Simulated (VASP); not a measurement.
# AlGa3N4 (P1) in VASP: single point with r2SCAN

Aim: the single point of AlGa3N4 with r2SCAN.

Program: VASP 6.6.1. These are calculated values, not measurements. Logs are shortened: lines on timing, memory, paths and dates and some standing lists are left out, and cuts for length are marked.

**1. The cell of the first run**

The typed cell holds 8 atoms: a = 4.435 Å, b = 4.533 Å, c = 4.463 Å, α = 91.93°, β = 89.59°, γ = 89.69°.

**2. Single point, r2SCAN (atoms moved at random and the cell strained at random)**

File POSCAR:

```
AlGa3N4
1.0
    4.4348941024      0.0123838419      0.0159539203
    0.0123838419      4.5322385786     -0.0755749197
    0.0159539203     -0.0755749197      4.4622859959
Al Ga N
1 3 4
Direct
    0.0012675741     -0.0150267844     -0.0182993476
    0.4974685204      0.5014901543      0.0204499991
    0.4890567965      0.0083136920      0.4882655214
    0.0082868390      0.5035897659      0.4866423215
    0.7736004610      0.7675973862      0.2483841182
    0.7429189593      0.2431043918      0.7576751991
    0.2267184737      0.7483933747      0.7592863087
    0.2606823761      0.2425380194      0.2575958796
```

File INCAR.step1:

```
ALGO = Normal
EDIFF = 1E-5
ENCUT = 660
GGA = PE
GGA_COMPAT = F
ISMEAR = 0
LASPH = T
LCHARG = F
LREAL = F
LWAVE = T
NBANDS = 41
NELM = 120
PREC = Accurate
SIGMA = 0.05
```

File INCAR.step2:

```
ALGO = Normal
EDIFF = 1E-6
ENCUT = 660
GGA_COMPAT = F
ISIF = 2
ISMEAR = 0
ISTART = 1
LASPH = T
LCHARG = F
LMIXTAU = T
LREAL = F
LWAVE = F
METAGGA = R2SCAN
NBANDS = 41
NELM = 120
PREC = Accurate
SIGMA = 0.05
```

File KPOINTS:

```
k-points
0
Gamma
  6 6 6
```

Potentials or basis: VASP PAW PBE potentials, release 64 (Al, Ga_d, N).

On the command line:

```
$ cat potpaw_PBE.64/Al/POTCAR potpaw_PBE.64/Ga_d/POTCAR potpaw_PBE.64/N/POTCAR > POTCAR
$ cp INCAR.step1 INCAR
$ mpirun -np 1 vasp_std > vasp.out
$ cp INCAR.step2 INCAR
$ mpirun -np 1 vasp_std > vasp.out
```

OUTCAR:

```text
EDIFF = 1E-6
   ENCUT = 660
   ISIF = 2
   ISMEAR = 0
   ISTART = 1
   LASPH = T
   LREAL = F
   METAGGA = R2SCAN
   NELM = 120
   PREC = Accurate

 ion  position               nearest neighbor table
   1  0.001  0.985  0.982-   7 1.74   5 1.87   6 1.94   8 2.03   4 3.05   3 3.08   2 3.11   3 3.14

   2  0.497  0.501  0.020-   8 1.92   6 1.95   5 1.99   7 2.04   1 3.11
   3  0.489  0.008  0.488-   8 1.81   6 1.95   5 1.95   7 2.07   1 3.08   1 3.14
   4  0.008  0.504  0.487-   8 1.89   7 1.89   5 1.93   6 2.08   1 3.05
   5  0.774  0.768  0.248-   1 1.87   4 1.93   3 1.95   2 1.99
   6  0.743  0.243  0.758-   1 1.94   3 1.95   2 1.95   4 2.08
   7  0.227  0.748  0.759-   1 1.74   4 1.89   2 2.04   3 2.07
   8  0.261  0.243  0.258-   3 1.81   4 1.89   2 1.92   1 2.03

  LATTYP: Found a triclinic cell.
 ALAT       =     6.2534700818
 B/A-ratio  =     0.7248592376
 C/A-ratio  =     0.7091966589
 COS(alpha) =     0.0054639319
 COS(beta)  =     0.0090449613
 COS(gamma) =     0.7008856058

  Lattice vectors:

 A1 = (  -0.0283377622,  -4.4566636589,  -4.3867110762)
 A2 = (  -0.0123838419,  -4.5322385786,   0.0755749197)
 A3 = (  -4.4348941024,  -0.0123838419,  -0.0159539203)

Analysis of symmetry for initial positions (statically):
=====================================================================
 Subroutine PRICEL returns:
 Original cell was already a primitive cell.

 Routine SETGRP: Setting up the symmetry group for a
 triclinic supercell.

 Subroutine GETGRP returns: Found  1 space group operations
 (whereof  1 operations were pure point group operations)
 out of a pool of  2 trial point group operations.

The static configuration has the point symmetry C_1 .

Analysis of symmetry for dynamics (positions and initial velocities):
=====================================================================
 Subroutine PRICEL returns:
 Original cell was already a primitive cell.

 Routine SETGRP: Setting up the symmetry group for a
 triclinic supercell.

 Subroutine GETGRP returns: Found  1 space group operations
 (whereof  1 operations were pure point group operations)
 out of a pool of  2 trial point group operations.

The dynamic configuration has the point symmetry C_1 .

 Subroutine INISYM returns: Found  1 space group operations
 (whereof  1 operations are pure point group operations),
 and found     1 'primitive' translations

----------------------------------------------------------------------------------------

                                     Primitive cell

  volume of cell :      89.6647

  direct lattice vectors                    reciprocal lattice vectors
     4.434894102  0.012383842  0.015953920     0.225489224 -0.000629745 -0.000816853
     0.012383842  4.532238579 -0.075574920    -0.000629745  0.220705606  0.003740203
     0.015953920 -0.075574920  4.462285996    -0.000816853  0.003740203  0.224166649

  length of vectors
     4.434940088  4.532885556  4.462954448     0.225491583  0.220738194  0.224199337

  position of ions in fractional coordinates (direct lattice)
     0.001267574  0.984973216  0.981700652
     0.497468520  0.501490154  0.020449999
     0.489056797  0.008313692  0.488265521
     0.008286839  0.503589766  0.486642321
     0.773600461  0.767597386  0.248384118
     0.742918959  0.243104392  0.757675199
     0.226718474  0.748393375  0.759286309
     0.260682376  0.242538019  0.257595880

  ion indices of the primitive-cell ions
   primitive index   ion index
                 1           1
                 2           2
                 3           3
                 4           4
                 5           5
                 6           6
                 7           7
                 8           8

----------------------------------------------------------------------------------------

 KPOINTS: k-points

Automatic generation of k-mesh.
 Grid dimensions read from file:
 generate k-points for:    6    6    6

 Generating k-lattice:

  Cartesian coordinates                     Fractional coordinates (reciprocal lattice)
     0.037581537 -0.000104958 -0.000136142     0.166666667 -0.000000000  0.000000000
    -0.000104958  0.036784268  0.000623367     0.000000000  0.166666667  0.000000000
    -0.000136142  0.000623367  0.037361108    -0.000000000  0.000000000  0.166666667

  Length of vectors
     0.037581931  0.036789699  0.037366556

  Shift w.r.t. Gamma in fractional coordinates (k-lattice)
     0.000000000  0.000000000  0.000000000

 Subroutine IBZKPT returns following result:
 ===========================================

 Found    112 irreducible k-points:

 Following reciprocal coordinates:
            Coordinates               Weight
  0.000000  0.000000  0.000000      1.000000
  0.166667  0.000000  0.000000      2.000000
  0.333333  0.000000  0.000000      2.000000
  0.500000  0.000000  0.000000      1.000000
  0.000000  0.166667  0.000000      2.000000
  0.166667  0.166667  0.000000      2.000000
[... 16 lines left out ...]
  0.333333  0.000000  0.166667      2.000000
  0.500000 -0.000000  0.166667      2.000000
 [... further k-points ...]
   k-points           NKPTS =    112   k-points in BZ     NKDIM =    112   number of bands    NBANDS=     41
   number of dos      NEDOS =    301   number of ions     NIONS =      8
   total plane-waves  NPLWV =  64000
   dimension x,y,z NGX =    40 NGY =   40 NGZ =   40
   dimension x,y,z NGXF=    80 NGYF=   80 NGZF=   80
   ions per type =               1   3   4
   NGX,Y,Z   is equivalent  to a cutoff of  14.99, 14.67, 14.90 a.u.
   NGXF,Y,Z  is equivalent  to a cutoff of  29.99, 29.34, 29.80 a.u.
 SYSTEM =  unknown system
   PREC   = accura    normal or accurate (medium, high low for compatibility)
   ISTART =      1    job   : 0-new  1-cont  2-samecut
   ICHARG =      0    charge: 1-file 2-atom 10-const
   ISPIN  =      1    spin polarized calculation?
   LNONCOLLINEAR =      F non collinear calculations
   LSORBIT =      F    spin-orbit coupling
   LASPH  =      T    aspherical Exc in radial PAW
   ENCUT  =  660.0 eV  48.51 Ry    6.96 a.u.   9.29  9.50  9.35*2*pi/ulx,y,z
   NELM   =    120;   NELMIN=  2; NELMDL=  0     # of ELM steps
   EDIFF  = 0.1E-05   stopping-criterion for ELM
   LREAL  =      F    real-space projection
   EDIFFG = 0.1E-04   stopping-criterion for IOM
   NSW    =      0    number of steps for IOM
   IBRION =     -1    ionic relax: 0-MD 1-quasi-New 2-CG
   NFREE  =      0    steps in history (QN), initial steepest desc. (CG)
   ISIF   =      2    stress and relaxation
   ISYM   =      2    0-nonsym 1-usesym 2-fastsym
   POTIM  = 0.5000    time-step for ionic-motion
   TEBEG  =    0.0;   TEEND  =   0.0 temperature during run
   PSTRESS=    0.0 pullay stress
   NELECT =      62.0000    total number of electrons
   NUPDOWN=      -1.0000    fix difference up-down
   EMIN   =  10.00;   EMAX   =-10.00  energy-range for DOS
   EFERMI =   0.00;   METHOD = LEGACY
   ISMEAR =     0;   SIGMA  =   0.05  broadening in eV -4-tet -1-fermi 0-gaus
   EFERMI_NEDOS =   21; number of points for ismear=-14 and -15
   IALGO  =     38    algorithm
   IMIX   =      4    mixing-type and parameters
     AMIX     =   0.40;   BMIX     =  1.00
     AMIX_MAG =   1.60;   BMIX_MAG =  1.00
  volume/ion in A,a.u.               =      11.21        75.64
  Fermi-wavevector in a.u.,A,eV,Ry     =   1.447654  2.735670 28.513765  2.095703
  Thomas-Fermi vector in A             =   2.565584
   LORBIT       =      0    0 simple, 1 ext, 2 COOP (PROOUT), +10 PAW based schemes
   METAGGA = R2SCAN    functional components
   LHFCALC =     F    Hartree Fock is set to
   AEXX    =    0.0000 exact exchange contribution
   IVDW    =     0    specifies the selected vdW correction
   LEPSILON=     F    determine dielectric tensor
   LRPA    =     F    only Hartree local field effects (RPA)
 non-spin polarized calculation
 Gauss-broadening in eV      SIGMA  =   0.05
  energy-cutoff  :      660.00
  volume of cell :       89.66
 maximum number of plane-waves:      3473
 NGX is ok and might be reduce to    40

 number of electron      61.9999999 magnetization

 Free energy of the ion-electron system (eV)
  ---------------------------------------------------
  ext. energy  EPLUGINS =         0.00000000
  ---------------------------------------------------
  free energy    TOTEN  =       -84.10196958 eV

  energy without entropy =      -84.10196958  energy(sigma->0) =      -84.10196958

 E-fermi :   5.4583     XC(G=0): -12.3384

 val. band max:        5.2271391126   @ k =   0.0000   0.0000   0.0000
 cond. band min:       7.7138596623   @ k =   0.0000   0.0000   0.0000
 fundamental gap:      2.4867205498
 Fermi energy:         5.4583198609

 k-point     1 :       0.0000    0.0000    0.0000
  band No.  band energies     occupation
      1     -11.4675      2.00000
      2     -10.3051      2.00000
      3      -9.9628      2.00000
      4      -9.7193      2.00000
      5      -8.4971      2.00000
      6      -8.4583      2.00000
[... 33 lines left out ...]
     40      16.6424      0.00000
     41      17.1120      0.00000

 k-point     2 :       0.1667    0.0000    0.0000
  band No.  band energies     occupation
      1     -11.3677      2.00000
      2     -10.3188      2.00000
      3      -9.9832      2.00000
      4      -9.7276      2.00000
      5      -8.4926      2.00000
      6      -8.4564      2.00000
[... 33 lines left out ...]
     40      16.3564      0.00000
     41      17.2170      0.00000

 k-point     3 :       0.3333    0.0000    0.0000
  band No.  band energies     occupation
      1     -11.1170      2.00000
      2     -10.3737      2.00000
      3     -10.0390      2.00000
      4      -9.7463      2.00000
      5      -8.4759      2.00000
      6      -8.4377      2.00000
[... 33 lines left out ...]
     40      16.7217      0.00000
     41      17.3067      0.00000

 k-point     4 :       0.5000    0.0000    0.0000
  band No.  band energies     occupation
      1     -10.9337      2.00000
      2     -10.4466      2.00000
      3     -10.0755      2.00000
      4      -9.7564      2.00000
      5      -8.4568      2.00000
      6      -8.4182      2.00000
[... 825 lines left out ...]
     40      16.4698      0.00000
     41      17.2484      0.00000

 k-point    23 :       0.3333    0.0000    0.1667
  band No.  band energies     occupation
      1     -11.0563      2.00000
      2     -10.3676      2.00000
      3     -10.0428      2.00000
      4      -9.7601      2.00000
      5      -8.4795      2.00000
      6      -8.4421      2.00000
[... 33 lines left out ...]
     40      16.2527      0.00000
     41      16.6764      0.00000

 k-point    24 :       0.5000   -0.0000    0.1667
  band No.  band energies     occupation
      1     -10.8975      2.00000
      2     -10.4146      2.00000
      3     -10.0904      2.00000
      4      -9.7634      2.00000
      5      -8.4663      2.00000
      6      -8.4240      2.00000
[... 33 lines left out ...]
     40      16.0181      0.00000
     41      16.3793      0.00000

 [... further k-points ...]

------------------------ aborting loop because EDIFF is reached ----------------------------------------

  FORCE on cell =-STRESS in cart. coord.  units (eV):
  Direction    XX          YY          ZZ          XY          YZ          ZX
  --------------------------------------------------------------------------------------
  -------------------------------------------------------------------------------------
  Total        1.5838230      0.5041030      1.6565258     -2.8283746      3.2683905     -1.3645462
  in kB       28.3005926      9.0075800     29.5996843    -50.5389025     58.4013413    -24.3824383
  external PRESSURE =      22.3026190 kB  Pullay stress =       0.0000000 kB

 VOLUME and BASIS-vectors are now :
 -----------------------------------------------------------------------------
  energy-cutoff  :      660.00
  volume of cell :       89.66
      direct lattice vectors                 reciprocal lattice vectors
     4.434894102  0.012383842  0.015953920     0.225489224 -0.000629745 -0.000816853
     0.012383842  4.532238579 -0.075574920    -0.000629745  0.220705606  0.003740203
     0.015953920 -0.075574920  4.462285996    -0.000816853  0.003740203  0.224166649

 POSITION                                       TOTAL-FORCE (eV/Angst)
 -----------------------------------------------------------------------------------
      0.03348      4.38996      4.30621        -1.271712      2.509357      1.433840
      2.21276      2.27749      0.06129         0.569450      0.255384     -1.328663
      2.17681      0.00684      2.18595         1.369196     -1.240171      2.010533
      0.05075      2.24571      2.13361        -1.292786     -0.654734      1.181101
      3.44430      3.46974      1.06269        -1.112732     -0.671223     -0.223118
      3.30987      1.05375      3.37444         0.917211      0.193812     -0.068489
      1.02685      3.33732      3.33521         2.609235     -0.690680     -0.973376
      1.16321      1.08300      1.13530        -1.787862      0.298255     -2.031826
 -----------------------------------------------------------------------------------
    total drift:                               -0.009403     -0.001207     -0.018329

  FREE ENERGIE OF THE ION-ELECTRON SYSTEM (eV)
  ---------------------------------------------------
  free  energy   TOTEN  =       -84.1019695790 eV

  energy  without entropy=      -84.1019695790  energy(sigma->0) =      -84.10196958
```

It took 21 min on 1 thread of Intel Xeon Platinum 8488C (Sapphire Rapids), shared host; peak memory 0.59 GiB.

What came out:

```
Free energy            : -84.1020 eV
Pressure               : 2.2 GPa
Largest force          : 3.158 eV/Å
Band gap on the k mesh : 2.49 eV
```

Forces on the atoms (eV/Å):
```
Al  -1.272  2.509  1.434
Ga   0.569  0.255 -1.329
Ga   1.369 -1.240  2.011
Ga  -1.293 -0.655  1.181
N   -1.113 -0.671 -0.223
N    0.917  0.194 -0.068
N    2.609 -0.691 -0.973
N   -1.788  0.298 -2.032
```

Levels at points of the mesh, in eV from the valence-band top:
```csv
k point,band 29,band 30,band 31,band 32,band 33,band 34
"(0.00, 0.00, 0.00)",-0.31,-0.02,0.00,2.49,3.45,3.81
"(0.50, 0.00, 0.00)",-1.69,-1.54,-0.97,5.07,5.47,6.65
"(0.00, 0.50, 0.00)",-1.44,-1.33,-1.10,4.98,5.39,6.51
"(0.50, 0.50, 0.00)",-1.16,-0.93,-0.56,6.63,7.04,7.23
"(0.00, 0.00, 0.50)",-1.72,-1.37,-1.04,4.92,5.47,6.36
"(0.50, 0.00, 0.50)",-0.97,-0.90,-0.57,6.48,7.07,7.20
"(0.00, 0.50, 0.50)",-1.16,-1.02,-0.58,6.71,6.96,7.08
"(0.50, 0.50, 0.50)",-0.77,-0.55,-0.43,5.07,5.33,5.58
```

Caveat: the cell differs from its parent crystal (atoms moved at random and the cell strained at random); the PAW data sets were made with another functional, which shifts forces and pressure a little.
